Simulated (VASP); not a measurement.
Te2Pt, 6 atoms in the cell. The cell holds a slab with vacuum, 6 atoms: a = 3.974 Å, b = 3.974 Å, c = 23.133 Å, α = 90.00°, β = 90.00°, γ = 120.00°. 

* Program: VASP 6.6.1
* Task: single point
* Functional: PBE
* Dispersion: D3(BJ)
* Potentials or basis: VASP PAW PBE potentials, release 64 (Pt, Te)
* Cutoff: 400 eV
* k mesh: 9 × 9 × 1
* Occupations: gaussian, width 0.05 eV
* Spin: no spin polarisation
* Dipole correction: yes
* Further INCAR settings: ALGO = Normal; EDIFF = 1e-06; NBANDS = 31; NELMDL = -8

Potentials or basis: VASP PAW PBE potentials, release 64 (Pt, Te).

Command:

```bash
$ cat potpaw_PBE.64/Pt/POTCAR potpaw_PBE.64/Te/POTCAR > POTCAR
$ mpirun -np 1 vasp_std > vasp.out
```

Hardware: 1 thread of Intel Xeon 8481C, on a shared host.

**Question.** Estimate the wall time of this run.

**Answer.** It took 2.1 min on 1 thread of Intel Xeon 8481C, with other jobs on the host, peak memory 0.38 GiB. Counts: scf iterations 26, k points 12.
